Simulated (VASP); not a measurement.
Wanted: the native input for a VASP 6.6.1 run.

```yaml
Task: single point
Functional: PBE
Potentials_or_basis: VASP PAW PBE potentials, release 64 (La, Al, N)
Cutoff: 600 eV
k_mesh: 4 × 4 × 3
Occupations: gaussian, width 0.2 eV
Spin: no spin polarisation
Dipole_correction: no
Further_INCAR_settings: ALGO = Normal; EDIFF = 1e-06; NBANDS = 24
```

The structure of LaAl3N2 lies in POSCAR:

```
LaAl3N2
1.0
    4.8160035558      0.0000000000      0.0000000000
   -2.4080017779      4.1707814240      0.0000000000
    0.0000000000      0.0000000000      5.6969278220
La Al N
1 3 2
Direct
    0.3333333333      0.6666666667      0.6645689213
    0.1665941431      0.8334058569      0.1711101671
    0.1665941431      0.3331882863      0.1711101671
    0.6668117137      0.8334058569      0.1711101671
    0.0000000000      0.0000000000      0.4087598996
    0.6666666667      0.3333333333      0.1600533577
```

The cell was generated, and may not be a known phase.

One way to write it, as run:

INCAR

```
SYSTEM = LaAl3N2
PREC     = Accurate       ! precision mode
ENCUT    = 600            ! plane-wave cutoff, eV
EDIFF    = 1E-6           ! SCF threshold, eV
ISMEAR   = 0              ! smearing method
SIGMA    = 0.2            ! smearing width, eV
LREAL    = .FALSE.        ! projectors in reciprocal space
LASPH    = .TRUE.         ! aspherical terms in the spheres
NELM     = 200            ! most SCF steps
ALGO     = Normal         ! electronic algorithm
ISIF     = 2              ! what is computed and relaxed
LWAVE    = .FALSE.        ! write WAVECAR
LCHARG   = .FALSE.        ! write CHGCAR
GGA      = PE             ! functional
NBANDS   = 24             ! bands
GGA_COMPAT= .FALSE.      
LMAXMIX  = 6              ! l up to which the mixer works
```

KPOINTS

```
regular mesh
0
G
  4 4 3
  0 0 0
```

Potentials or basis: VASP PAW PBE potentials, release 64 (La, Al, N).

Command:

```sh
$ cat potpaw_PBE.64/La/POTCAR potpaw_PBE.64/Al/POTCAR potpaw_PBE.64/N/POTCAR > POTCAR
$ mpirun -np 1 vasp_std > vasp.out
```

It gave:

The pressure is 0.1 GPa, the largest force is 0.043 eV/Å and the band gap on the k mesh is zero (bands 15 and 16 overlap by 0.44 eV).

Caveat: the k points lie up to 0.38 Å⁻¹ apart; spin-orbit coupling is left out, which moves the levels of the heavy elements.

Run time: 44 s on 1 thread of Intel(R) Xeon(R) Processor (Emerald Rapids), on a shared host, peak memory 0.28 GiB.
